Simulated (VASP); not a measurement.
Runs of VASP 6.6.1 on ZnS. The structure is that of space group Fm-3m (No. 225), or close to it. The cells are those of the table. 

```tsv
cell	gap on the mesh (eV)	pressure (GPa)
a = 3.454 Å, angles 60.0°, 2 atoms	none	15.5
a = 3.602 Å, angles 60.0°, 2 atoms	none	0.7
a = 3.648 Å, angles 60.0°, 2 atoms	none	-2.5
a = 3.505 Å, angles 60.0°, 2 atoms	none	9.4
a = 3.554 Å, angles 60.0°, 2 atoms	none	(b)
a = 3.403 Å, angles 60.0°, 2 atoms	none	(a)
```

Alike in all rows: task single point; level PBE; potentials or basis VASP PAW PBE potentials, release 64 (Zn, S); no spin polarisation; k mesh 14 × 14 × 14; cutoff (eV) 500; smearing gaussian 0.05 eV.

Task: Estimate the missing entries.

Result: (a) 23.0; (b) 4.6.

Caveats: semilocal functionals underestimate gaps, and a narrow one can read as zero; the cell stands under pressure (at least some runs).

A gap of «none» marks levels without a gap at the run's occupations.

Time and hardware: 6 timed runs behind this (PBE single point; inputs of 2 atoms) took 37 to 41 s of wall time each (median 38 s), on one MPI rank of Intel Xeon Platinum 8259CL (Skylake/Cascade Lake). Launch command: `mpirun -np 1 vasp_std > vasp.out`. The hosts were shared, so the times are rough.
